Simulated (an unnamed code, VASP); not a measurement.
Two plane-wave programs on TiO2

```xyz
3
Lattice="1.4413 0.8321 4.6909 -1.4413 0.8321 4.6909 0.0000 -1.6643 4.6909" Properties=species:S:1:pos:R:3 pbc="T T T"
Ti    0.0000    0.0000    0.0000
O     0.0000    0.0000    8.4684
O     0.0000    0.0000    5.6044
```

Alike in both runs: task single point; functional PBE; dispersion D3(BJ); k mesh 12 × 12 × 12; occupations gaussian, width 0.05 eV; no spin polarisation; Hubbard terms Ti d U = 4.0 eV.

|  | VASP | unnamed code |
| --- | --- | --- |
| version | VASP 6.6.1 | unnamed code |
| potentials or method | VASP PAW PBE potentials, release 64 (Ti_sv, O) | scalar-relativistic, plane waves, PAW |
| plane-wave cutoff (eV) | 520 | 520 |
| valence electrons in the cell | 24 | 24 |

The unnamed code gave:

- gap on the k mesh at the Fermi level (eV): 3.29
- least direct gap on the mesh (eV): 3.71
- rms of the force components (eV/Å): 1.020

Estimate VASP's values.

gap on the k mesh at the Fermi level (eV): 3.40; least direct gap on the mesh (eV): 3.83; rms of the force components (eV/Å): 1.254.

The programs project onto different local orbitals, so the same U acts differently, and such runs can settle in different states. Atom by atom the forces differ by 0.234 eV/Å (rms over components).

How long it took:

|  | VASP | unnamed code |
| --- | --- | --- |
| wall time | not given | 21 s |
| run on | 1 core | 1 thread |
| processor | Intel Xeon 6975P-C (Granite Rapids) | Arm Neoverse N1 |
| launch command | `mpirun -np 1 vasp_std > vasp.out` | `dft run input.yaml --threads 1 --pin off --max-ram 2048MiB --backend cpu --events-out ev --progress --plain --runs-dir out` |

Each run was timed once on a host shared with other jobs, which can slow it. A time includes anything else that the run computed. The unnamed code was a development build.
